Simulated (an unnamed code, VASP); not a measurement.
# Na2S in VASP and in the unnamed code

```
CELL_PARAMETERS angstrom
0.00000 3.25543 3.25543
3.25543 0.00000 3.25543
3.25543 3.25543 0.00000
ATOMIC_POSITIONS crystal
Na 0.25000 0.25000 0.25000
Na 0.75000 0.75000 0.75000
S 0.00000 0.00000 0.00000
```

Alike in both runs: task single point; functional LDA; k mesh 8 × 8 × 8; no spin polarisation.

|  | VASP | unnamed code |
| --- | --- | --- |
| version | VASP 6.6.1 | unnamed code |
| potentials or method | VASP PAW LDA potentials, release 64 (Na_pv, S) | plane waves, PAW |
| plane-wave cutoff (eV) | 500 | 420 |
| occupations | gaussian, width 0.01 eV | fixed |
| valence electrons in the cell | 20 | 24 |

|  | VASP | unnamed code | unnamed code less VASP |
| --- | --- | --- | --- |
| gap on the k mesh at the Fermi level (eV) | 2.29 | 2.29 | -0.005 |
| pressure (GPa) | -1.8 | -1.7 | +0.07 |

LDA's correlation is that of Perdew and Zunger in VASP and of Perdew and Wang (1992) in the unnamed code. VASP's potentials hold 20 valence electrons a cell and the unnamed code's 24, so a difference there can come from the potentials and not from the codes.

Run times:

|  | VASP | unnamed code |
| --- | --- | --- |
| wall time | not given | 1.2 s |
| run on | 1 core | 2 threads |
| processor | Intel Xeon Platinum 8488C (Sapphire Rapids) | not recorded |
| launch command | `mpirun -np 1 vasp_std > vasp.out` | `dft run input.yaml --threads 2 --pin off --max-ram 2211MiB --backend cpu --events-out ev --progress --plain --runs-dir out` |

Each run was timed once on a host shared with other jobs, which can slow it. A time includes anything else that the run computed. The unnamed code was a development build. These times show the scale of the cost.
